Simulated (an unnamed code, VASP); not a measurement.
## Two plane-wave programs on AlN

INCAR

```
SYSTEM = AlN
  ALGO = Normal
  EDIFF = 1E-6
  ENCUT = 600
  GGA = CA
  GGA_COMPAT = .False.
  ISIF = 2
  ISMEAR = 0
  LASPH = .True.
  LCHARG = .False.
  LREAL = .False.
  LWAVE = .False.
  NBANDS = 16
  NELM = 120
  PREC = Accurate
  SIGMA = 0.02
```

KPOINTS

```
k-points
0
Gamma
  8 6 8
  0 0 0
```

Contents of POSCAR:

```
AlN
1.0
    3.0703282018      0.0000000000      0.0000000000
    0.0000000000      4.3420997517      0.0000000000
    0.0000000000      0.0000000000      3.0703282018
Al N
2 2
Direct
    0.0000000000      0.0000000000      0.0000058500
    0.5000000000      0.5000000000      0.5000058500
    0.5000000000      0.2500000000      0.0000058500
    0.0000000000      0.7500000000      0.5000058500
```

Input for the unnamed code:

```yaml
crystal:
  lattice:
    - [3.0703282018, 0.0, 0.0]
    - [0.0, 4.3420997517, 0.0]
    - [0.0, 0.0, 3.0703282018]
  atoms:
    - { symbol: Al, position: [0.0, 0.0, 5.85e-06] }
    - { symbol: "N", position: [0.5, 0.25, 5.85e-06] }
    - { symbol: Al, position: [0.5, 0.5, 0.50000585] }
    - { symbol: "N", position: [0.0, 0.75, 0.50000585] }
basis:
  ecutwfc: 420
kpoints:
  mp_grid: { grid: [8, 6, 8] }
  band_path:
    path:
      - [[0.0, 0.0, 0.0], [0.0, 1.0, 0.0], [0.0, 1.0, 0.25]]
      - [[0.375, 0.75, 0.375], [0.0, 0.0, 0.0], [0.0, 0.5, 0.5], [0.25, 1.0, 0.25], [0.0, 1.0, 0.0]]
    npoints: 10
hamiltonian:
  xc: lda
  pseudopotentials: { kind: paw, paw: { folder: soft_1 } }
scf:
  occupations: { method: gaussian, width: 0.02 }
  n_extra_bands: 8
output:
  forces: true
  stress: true
  eigenvalues: true
```

Alike in both runs: task single point; functional LDA; k mesh 8 × 6 × 8; occupations gaussian, width 0.02 eV; no spin polarisation.

```csv
,VASP,unnamed code
version,VASP 6.6.1,unnamed code
potentials or method,"VASP PAW LDA potentials, release 64 (Al, N), cutoff 600 eV","scalar-relativistic, plane waves, PAW"
valence electrons in the cell,16,16
```

The unnamed code gave:

* gap on the k mesh at the Fermi level (eV): 3.25
* least direct gap on the mesh (eV): 3.25
* pressure (GPa): 0.0

Question: Which values does VASP return?

Answer: gap on the k mesh at the Fermi level (eV): 3.23; least direct gap on the mesh (eV): 3.23; pressure (GPa): 0.6.

LDA's correlation is that of Perdew and Zunger in VASP and of Perdew and Wang (1992) in the unnamed code.

Time and hardware:

- unnamed code: 1.6 s of wall time on 4 threads of an AMD EPYC 7R43 (Zen 3), started by `dft run input.yaml --threads 4 --pin off --max-ram 10240MiB --backend cpu --events-out ev --progress --plain --runs-dir out`.

Each run was timed once on a host shared with other jobs, which can slow it. A time includes anything else that the run computed. The unnamed code was a development build.
